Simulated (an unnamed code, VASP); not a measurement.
One calculation of Mg3CdS2, two programs

```xyz
6
Lattice="4.4915 0.0000 0.0000 -2.2458 3.8898 0.0000 0.0000 0.0000 6.8344" Properties=species:S:1:pos:R:3 pbc="T T T"
Mg    3.2562    0.7132    3.4172
Mg    2.2458    2.4633    3.4172
Mg    1.2353    0.7132    3.4172
Cd    0.0000    0.0000    0.0000
S     0.0000    0.0000    4.6083
S     0.0000    0.0000    2.2261
```

Alike in both runs: task relaxation of cell and atoms; functional PBE; k mesh 6 × 6 × 4; occupations gaussian, width 0.1 eV; no spin polarisation.

|  | VASP | unnamed code |
| --- | --- | --- |
| version | VASP 6.6.1 | unnamed code |
| potentials or method | VASP PAW PBE potentials, release 64 (Mg_sv, Cd_sv_GW, S) | scalar-relativistic, plane waves, PAW |
| plane-wave cutoff (eV) | 840 | 420 |
| valence electrons in the cell | 62 | 62 |

```csv
,VASP,unnamed code,unnamed code less VASP
relaxed volume (Å³/atom),44.26,60.36,+16.096
relaxed length of the cell vector where the two differ most in proportion (Å),8.863,11.323,+2.4598
```

One of these differences is far larger than is usual between the two programs; its cause wasn't traced.

Noted on VASP's run: the volume moved by over 15 %.

Time and hardware:

|  | VASP | unnamed code |
| --- | --- | --- |
| wall time | not given | 191 s |
| run on | 1 core | 1 thread |
| processor | Intel Xeon Platinum 8488C (Sapphire Rapids) | Intel Xeon 6975P-C (Granite Rapids) |
| launch command | `mpirun -np 1 vasp_std > vasp.out` | `dft run input.yaml --threads 1 --pin off --max-ram 2560MiB --backend cpu --events-out ev --progress --plain --runs-dir out` |

Each time is that of a single run on a shared host, so it is rough. The unnamed code's time covers its whole relaxation, of 25 steps. The unnamed code was a development build.
